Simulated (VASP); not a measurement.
A run of VASP 6.6.1:

POSCAR

```
Sn
1.0
    0.0000000000      3.3429680000      3.2456000000
    3.3429680000      0.0000000000      3.2456000000
    3.3429680000      3.3429680000      0.0000000000
Sn
2
Direct
    0.5000000000      0.5000000000      0.5000000000
    0.7500000000      0.7500000000      0.7500000000
```

The input INCAR.step1:

```
SYSTEM = Sn
PREC     = Accurate       ! precision mode
ENCUT    = 550            ! plane-wave cutoff, eV
ISMEAR   = 0              ! smearing method
SIGMA    = 0.15           ! smearing width, eV
LREAL    = .False.        ! projectors in reciprocal space
LASPH    = .True.         ! aspherical terms in the spheres
NELM     = 120            ! most SCF steps
NBANDS   = 21             ! bands
GGA      = PE             ! functional
ALGO     = Normal         ! electronic algorithm
EDIFF    = 1E-5           ! SCF threshold, eV
LWAVE    = .True.         ! write WAVECAR
LCHARG   = .False.        ! write CHGCAR
GGA_COMPAT= .False.
```

INCAR.step2

```
SYSTEM = Sn
PREC     = Accurate       ! precision mode
ENCUT    = 550            ! plane-wave cutoff, eV
EDIFF    = 1E-6           ! SCF threshold, eV
ISMEAR   = 0              ! smearing method
SIGMA    = 0.15           ! smearing width, eV
LREAL    = .False.        ! projectors in reciprocal space
LASPH    = .True.         ! aspherical terms in the spheres
NELM     = 120            ! most SCF steps
ALGO     = Normal         ! electronic algorithm
ISIF     = 2              ! what is computed and relaxed
LWAVE    = .False.        ! write WAVECAR
LCHARG   = .True.         ! write CHGCAR
METAGGA  = R2SCAN         ! meta-GGA
LMIXTAU  = .True.       
LELF     = .True.         ! ELF
LVHAR    = .True.       
NBANDS   = 21             ! bands
ISTART   = 1            
GGA_COMPAT= .False.
```

Contents of KPOINTS:

```
Automatic mesh
0
Gamma
  12 12 12
  0 0 0
```

Potentials or basis: VASP PAW PBE potentials, release 64 (Sn_d).

Launch:

```bash
$ cat potpaw_PBE.64/Sn_d/POTCAR > POTCAR
$ cp INCAR.step1 INCAR
$ mpirun -np 1 vasp_std > vasp.out
$ cp INCAR.step2 INCAR
$ mpirun -np 1 vasp_std > vasp.out
```

Hardware: 1 thread of Oxide Virtual Turin-like Processor, with other jobs on the host.

How long does it take, and how much memory?

It took 14 min on 1 thread of Oxide Virtual Turin-like Processor (shared host), peak memory 0.33 GiB. Counts: k points 163.
